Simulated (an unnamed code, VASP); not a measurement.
**Ta2PbO3: VASP beside the unnamed code**

File INCAR:

```
ALGO = Normal
EDIFF = 1E-6
EDIFFG = -0.08
ENCUT = 600
GGA = PE
IBRION = 2
ISIF = 3
ISMEAR = 0
LASPH = T
LCHARG = F
LREAL = F
LWAVE = F
NELM = 60
NSW = 36
PREC = Accurate
SIGMA = 0.2
```

Contents of KPOINTS:

```
k-points
0
Gamma
  5 5 2
```

The input POSCAR:

```
Ta2PbO3
1.0
    4.0157212100      0.0000000000      0.0000000000
   -2.0078606000      3.4777165800      0.0000000000
    0.0000000000      0.0000000000      7.6105859100
Ta Pb O
2 1 3
Direct
    0.3333333300      0.6666666700      0.5000000000
    0.6666666700      0.3333333300      0.0000000000
    0.3333333300      0.6666666700      0.0000000000
    0.3333333300      0.6666666700      0.2456159200
    0.3333333300      0.6666666700      0.7543840800
    0.6666666700      0.3333333300      0.5000000000
```

Input for the unnamed code:

```yaml
crystal:
  lattice:
    - [4.01572121, 0.0, 0.0]
    - [-2.0078606, 3.47771658, 0.0]
    - [0.0, 0.0, 7.61058591]
  atoms:
    - { symbol: Ta, position: [0.33333333, 0.66666667, 0.5] }
    - { symbol: Ta, position: [0.66666667, 0.33333333, 0.0] }
    - { symbol: Pb, position: [0.33333333, 0.66666667, 0.0] }
    - { symbol: O, position: [0.33333333, 0.66666667, 0.24561592] }
    - { symbol: O, position: [0.33333333, 0.66666667, 0.75438408] }
    - { symbol: O, position: [0.66666667, 0.33333333, 0.5] }
basis:
  ecutwfc: 420
kpoints:
  mp_grid: { grid: [5, 5, 2] }
hamiltonian:
  xc: pbe
scf:
  occupations: { method: gaussian, width: 0.2 }
  lower_state_search: "off"
output:
  forces: true
  stress: true
  eigenvalues: true
relax:
  adjacent_minimum: "off"
  f_tol: 0.08
  max_steps: 16
  cell: { stress_tol: 0.8 }
```

Alike in both runs: task relaxation of cell and atoms; functional PBE; k mesh 5 × 5 × 2; occupations gaussian, width 0.2 eV; no spin polarisation.

```csv
,VASP,unnamed code
version,VASP 6.6.1,unnamed code
potentials or method,"VASP PAW PBE potentials, release 64 (Ta_pv, Pb_d, O), cutoff 600 eV","scalar-relativistic, plane waves, PAW"
valence electrons in the cell,54,58
```

|  | VASP | unnamed code | unnamed code less VASP |
| --- | --- | --- | --- |
| gap on the k mesh at the Fermi level, each at its own relaxed structure (eV) | none | none | - |
| relaxed volume (Å³/atom) | 24.19 | 24.07 | -0.115 |
| relaxed cell length with the largest relative difference (Å) | 8.738 | 8.709 | -0.0290 |

A gap of «none» marks a metal or a gap that the smearing closes. VASP's potentials hold 54 valence electrons a cell and the unnamed code's 58, so a difference there can come from the potentials and not from the codes.

The k mesh is coarse, so the values compare programs but aren't converged. Neither program's run includes spin-orbit coupling. Noted on VASP's run: the volume moved by over 15 %.

Run times:

- unnamed code: 100 s of wall time on 1 thread of an Intel Xeon at 2.5 GHz (Skylake/Cascade Lake), started by `dft run input.yaml --threads 1 --pin off --max-ram 2560MiB --backend cpu --events-out ev --progress --plain --runs-dir out`.

Each time is that of a single run on a shared host, so it is rough. The unnamed code's time covers its whole relaxation, of 8 steps. The unnamed code was a development build.
